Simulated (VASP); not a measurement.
# Ba (R-3m) in VASP: single point with PBEsol

Aim: the single point of Ba with PBEsol.

Everything below comes from runs of VASP 6.6.1. Logs are shortened: lines on timing, memory, paths and dates and some standing lists are left out, and cuts for length are marked.

### 1 The cell of the first run

It takes space group R-3m (No. 166, trigonal). Conventional cell: a = 4.818 Å, b = 4.818 Å, c = 9.332 Å, α = 90.00°, β = 90.00°, γ = 120.00°. Within 5.5 Å of Ba (site symmetry -3m) lie 12 Ba at 4.17 to 4.82 Å.

### 2 Single point, PBEsol

The input, INCAR:

```
PREC     = Accurate       # precision mode
ENCUT    = 500            # plane-wave cutoff, eV
EDIFF    = 1E-6           # SCF threshold, eV
ISMEAR   = 0              # smearing method
SIGMA    = 0.1            # smearing width, eV
LREAL    = False          # projectors in reciprocal space
LASPH    = True           # aspherical terms in the spheres
NELM     = 120            # most SCF steps
ALGO     = Normal         # electronic algorithm
ISIF     = 2              # what is computed and relaxed
LWAVE    = False          # write WAVECAR
LCHARG   = False          # write CHGCAR
GGA      = PS             # functional
NBANDS   = 11             # bands
GGA_COMPAT= False
```

The input, KPOINTS:

```
Automatic mesh
0
Gamma
  6 6 6
```

The input, POSCAR:

```
Ba
1.0
    2.4090018818      1.3908378850      3.1108143281
   -2.4090018818      1.3908378850      3.1108143281
    0.0000000000     -2.7816757698      3.1108143281
Ba
1
Direct
    0.0000000000      0.0000000000      0.0000000000
```

Potentials or basis: VASP PAW PBE potentials, release 64 (Ba_sv).

Started as:

```console
$ cat potpaw_PBE.64/Ba_sv/POTCAR > POTCAR
$ mpirun -np 1 vasp_std > vasp.out
```

OUTCAR:

```text
PREC = Accurate
   ENCUT = 500
   EDIFF = 1E-6
   ISMEAR = 0
   LREAL = False
   LASPH = True
   NELM = 120
   ISIF = 2
   GGA = PS

 ion  position               nearest neighbor table
   1  0.000  0.000  0.000-

  LATTYP: Found a trigonal (rhomboedric) cell.
 ALAT       =     4.1731146489
 COS(alpha) =     0.3335253405

  Lattice vectors:

 A1 = (   2.4090018818,   1.3908378850,   3.1108143281)
 A2 = (  -2.4090018818,   1.3908378850,   3.1108143281)
 A3 = (   0.0000000000,  -2.7816757698,   3.1108143281)

Analysis of symmetry for initial positions (statically):
=====================================================================
 Subroutine PRICEL returns:
 Original cell was already a primitive cell.

 Routine SETGRP: Setting up the symmetry group for a
 trigonal (rhombohedral) supercell.

 Subroutine GETGRP returns: Found 12 space group operations
 (whereof 12 operations were pure point group operations)
 out of a pool of 12 trial point group operations.

The static configuration has the point symmetry D_3d.

Analysis of symmetry for dynamics (positions and initial velocities):
=====================================================================
 Subroutine PRICEL returns:
 Original cell was already a primitive cell.

 Routine SETGRP: Setting up the symmetry group for a
 trigonal (rhombohedral) supercell.

 Subroutine GETGRP returns: Found 12 space group operations
 (whereof 12 operations were pure point group operations)
 out of a pool of 12 trial point group operations.

The dynamic configuration has the point symmetry D_3d.

 Subroutine INISYM returns: Found 12 space group operations
 (whereof 12 operations are pure point group operations),
 and found     1 'primitive' translations

----------------------------------------------------------------------------------------

                                     Primitive cell

  volume of cell :      62.5373

  direct lattice vectors                    reciprocal lattice vectors
     2.409001882  1.390837885  3.110814328     0.207554840  0.119831843  0.107153079
    -2.409001882  1.390837885  3.110814328    -0.207554840  0.119831843  0.107153079
     0.000000000 -2.781675770  3.110814328     0.000000000 -0.239663685  0.107153079

  length of vectors
     4.173114649  4.173114649  4.173114649     0.262527074  0.262527074  0.262527074

  position of ions in fractional coordinates (direct lattice)
     0.000000000  0.000000000  0.000000000

  ion indices of the primitive-cell ions
   primitive index   ion index
                 1           1

----------------------------------------------------------------------------------------

 KPOINTS: Automatic mesh

Automatic generation of k-mesh.
 Grid dimensions read from file:
 generate k-points for:    6    6    6

 Generating k-lattice:

  Cartesian coordinates                     Fractional coordinates (reciprocal lattice)
     0.034592473  0.019971974  0.017858846     0.166666667 -0.000000000 -0.000000000
    -0.034592473  0.019971974  0.017858846    -0.000000000  0.166666667 -0.000000000
     0.000000000 -0.039943948  0.017858846    -0.000000000 -0.000000000  0.166666667

  Length of vectors
     0.043754512  0.043754512  0.043754512

  Shift w.r.t. Gamma in fractional coordinates (k-lattice)
     0.000000000  0.000000000  0.000000000

 Subroutine IBZKPT returns following result:
 ===========================================

 Found     32 irreducible k-points:

 Following reciprocal coordinates:
            Coordinates               Weight
  0.000000  0.000000  0.000000      1.000000
  0.166667  0.000000  0.000000      6.000000
  0.333333  0.000000  0.000000      6.000000
  0.500000  0.000000  0.000000      3.000000
  0.166667  0.166667  0.000000      6.000000
  0.333333  0.166667  0.000000     12.000000
[... 16 lines left out ...]
  0.500000  0.500000  0.166667      6.000000
 -0.333333  0.500000  0.166667     12.000000
 [... further k-points ...]
   k-points           NKPTS =     32   k-points in BZ     NKDIM =     32   number of bands    NBANDS=     11
   number of dos      NEDOS =    301   number of ions     NIONS =      1
   total plane-waves  NPLWV =  27000
   dimension x,y,z NGX =    30 NGY =   30 NGZ =   30
   dimension x,y,z NGXF=    60 NGYF=   60 NGZF=   60
   ions per type =               1
   NGX,Y,Z   is equivalent  to a cutoff of  11.95, 11.95, 11.95 a.u.
   NGXF,Y,Z  is equivalent  to a cutoff of  23.90, 23.90, 23.90 a.u.
 SYSTEM =  unknown system
   PREC   = accura    normal or accurate (medium, high low for compatibility)
   ISTART =      0    job   : 0-new  1-cont  2-samecut
   ICHARG =      2    charge: 1-file 2-atom 10-const
   ISPIN  =      1    spin polarized calculation?
   LNONCOLLINEAR =      F non collinear calculations
   LSORBIT =      F    spin-orbit coupling
   LASPH  =      T    aspherical Exc in radial PAW
   ENCUT  =  500.0 eV  36.75 Ry    6.06 a.u.   7.61  7.61  7.61*2*pi/ulx,y,z
   NELM   =    120;   NELMIN=  2; NELMDL= -5     # of ELM steps
   EDIFF  = 0.1E-05   stopping-criterion for ELM
   LREAL  =      F    real-space projection
   EDIFFG = 0.1E-04   stopping-criterion for IOM
   NSW    =      0    number of steps for IOM
   IBRION =     -1    ionic relax: 0-MD 1-quasi-New 2-CG
   NFREE  =      0    steps in history (QN), initial steepest desc. (CG)
   ISIF   =      2    stress and relaxation
   ISYM   =      2    0-nonsym 1-usesym 2-fastsym
   POTIM  = 0.5000    time-step for ionic-motion
   TEBEG  =    0.0;   TEEND  =   0.0 temperature during run
   PSTRESS=    0.0 pullay stress
   NELECT =      10.0000    total number of electrons
   NUPDOWN=      -1.0000    fix difference up-down
   EMIN   =  10.00;   EMAX   =-10.00  energy-range for DOS
   EFERMI =   0.00;   METHOD = LEGACY
   ISMEAR =     0;   SIGMA  =   0.10  broadening in eV -4-tet -1-fermi 0-gaus
   EFERMI_NEDOS =   21; number of points for ismear=-14 and -15
   IALGO  =     38    algorithm
   IMIX   =      4    mixing-type and parameters
     AMIX     =   0.40;   BMIX     =  1.00
     AMIX_MAG =   1.60;   BMIX_MAG =  1.00
  volume/ion in A,a.u.               =      62.54       422.02
  Fermi-wavevector in a.u.,A,eV,Ry     =   0.888577  1.679167 10.742744  0.789569
  Thomas-Fermi vector in A             =   2.010025
   LORBIT       =      0    0 simple, 1 ext, 2 COOP (PROOUT), +10 PAW based schemes
   GGA     = PS    functional components
   LHFCALC =     F    Hartree Fock is set to
   AEXX    =    0.0000 exact exchange contribution
   IVDW    =     0    specifies the selected vdW correction
   LEPSILON=     F    determine dielectric tensor
   LRPA    =     F    only Hartree local field effects (RPA)
 non-spin polarized calculation
 Gauss-broadening in eV      SIGMA  =   0.10
  energy-cutoff  :      500.00
  volume of cell :       62.54
 maximum number of plane-waves:      1602
   NGX = 15   NGY = 15   NGZ = 15

 number of electron      10.0000000 magnetization

 number of electron       9.9999998 magnetization

 Free energy of the ion-electron system (eV)
  ---------------------------------------------------
  ext. energy  EPLUGINS =         0.00000000
  ---------------------------------------------------
  free energy    TOTEN  =        -2.02566781 eV

  energy without entropy =       -2.01337025  energy(sigma->0) =       -2.01951903

 E-fermi :   1.5771     XC(G=0):  -7.5225

 val. band max:        1.5432719127   @ k =  -0.3333   0.3333   0.1667
 cond. band min:       1.5917312262   @ k =  -0.1667   0.5000   0.1667
 fundamental gap:      0.0484593135
 Fermi energy:         1.5771103141

 k-point     1 :       0.0000    0.0000    0.0000
  band No.  band energies     occupation
      1     -27.3561      2.00000
      2     -12.2804      2.00000
      3     -12.2804      2.00000
      4     -12.2119      2.00000
      5      -1.1874      2.00000
      6       2.5072      0.00000
      7       2.5072      0.00000
      8       4.7444      0.00000
      9       5.2879      0.00000
     10       5.2879      0.00000
     11       7.6624      0.00000

 k-point     2 :       0.1667    0.0000    0.0000
  band No.  band energies     occupation
      1     -27.3459      2.00000
      2     -12.4026      2.00000
      3     -12.2791      2.00000
      4     -12.2350      2.00000
      5      -0.7606      2.00000
      6       2.4874      0.00000
      7       2.5837      0.00000
      8       4.6920      0.00000
      9       4.9496      0.00000
     10       5.1146      0.00000
     11       8.4396      0.00000

 k-point     3 :       0.3333    0.0000    0.0000
  band No.  band energies     occupation
      1     -27.3254      2.00000
      2     -12.6631      2.00000
      3     -12.2762      2.00000
      4     -12.2484      2.00000
      5       0.1392      2.00000
      6       2.3518      0.00000
      7       2.5721      0.00000
      8       4.6605      0.00000
      9       4.9277      0.00000
     10       5.5076      0.00000
     11       7.5517      0.00000

 k-point     4 :       0.5000    0.0000    0.0000
  band No.  band energies     occupation
      1     -27.3151      2.00000
      2     -12.7877      2.00000
      3     -12.2748      2.00000
      4     -12.2536      2.00000
      5       0.5753      2.00000
      6       2.4336      0.00000
      7       2.4848      0.00000
      8       4.5510      0.00000
      9       5.2353      0.00000
     10       5.6226      0.00000
     11       8.0619      0.00000
[... 239 lines left out ...]
 k-point    22 :      -0.1667    0.3333    0.1667
  band No.  band energies     occupation
      1     -27.3074      2.00000
      2     -12.6278      2.00000
      3     -12.4293      2.00000
      4     -12.3585      2.00000
      5       0.9471      2.00000
      6       2.1314      0.00000
      7       2.4524      0.00000
      8       4.3441      0.00000
      9       5.4429      0.00000
     10       5.6742      0.00000
     11       7.9404      0.00000

 k-point    23 :       0.5000    0.5000    0.1667
  band No.  band energies     occupation
      1     -27.2786      2.00000
      2     -12.8010      2.00000
      3     -12.5289      2.00000
      4     -12.3636      2.00000
      5       0.9947      2.00000
      6       1.8503      0.00011
      7       3.0029      0.00000
      8       4.2078      0.00000
      9       6.2388      0.00000
     10       7.0336      0.00000
     11       7.9615      0.00000

 k-point    24 :      -0.3333    0.5000    0.1667
  band No.  band energies     occupation
      1     -27.2840      2.00000
      2     -12.7466      2.00000
      3     -12.5278      2.00000
      4     -12.3874      2.00000
      5       1.2243      2.00000
      6       1.8467      0.00014
      7       3.0443      0.00000
      8       4.1271      0.00000
      9       5.9093      0.00000
     10       7.0144      0.00000
     11       7.5546      0.00000

 [... further k-points ...]
[... 5 lines left out ...]
  --------------------------------------------------------------------------------------
  -------------------------------------------------------------------------------------
  Total       -0.4681812     -0.4681812      0.5333168      0.0000000      0.0000000      0.0000000
  in kB      -11.9945935    -11.9945935     13.6633387      0.0000000      0.0000000      0.0000000
  external PRESSURE =      -3.4419495 kB  Pullay stress =       0.0000000 kB

 VOLUME and BASIS-vectors are now :
 -----------------------------------------------------------------------------
  energy-cutoff  :      500.00
  volume of cell :       62.54
      direct lattice vectors                 reciprocal lattice vectors
     2.409001882  1.390837885  3.110814328     0.207554840  0.119831843  0.107153079
    -2.409001882  1.390837885  3.110814328    -0.207554840  0.119831843  0.107153079
     0.000000000 -2.781675770  3.110814328     0.000000000 -0.239663685  0.107153079

 POSITION                                       TOTAL-FORCE (eV/Angst)
 -----------------------------------------------------------------------------------
      0.00000      0.00000      0.00000         0.000000      0.000000     -0.000000
 -----------------------------------------------------------------------------------
    total drift:                               -0.000000      0.000000     -0.000000

  FREE ENERGIE OF THE ION-ELECTRON SYSTEM (eV)
  ---------------------------------------------------
  free  energy   TOTEN  =        -2.0256678121 eV

  energy  without entropy=       -2.0133702536  energy(sigma->0) =       -2.01951903
```

Wall time 20 s (1 thread of AMD EPYC 7R13, shared host); peak memory 0.14 GiB.

Results:

```
Free energy            : -2.0257 eV
Pressure               : -0.3 GPa
Band gap on the k mesh : zero (bands 5 and 6 overlap by 0.21 eV)
```

Caveat: the PAW data sets were made with another functional, which shifts forces and pressure a little; spin-orbit coupling is left out, which moves the levels of the heavy elements.
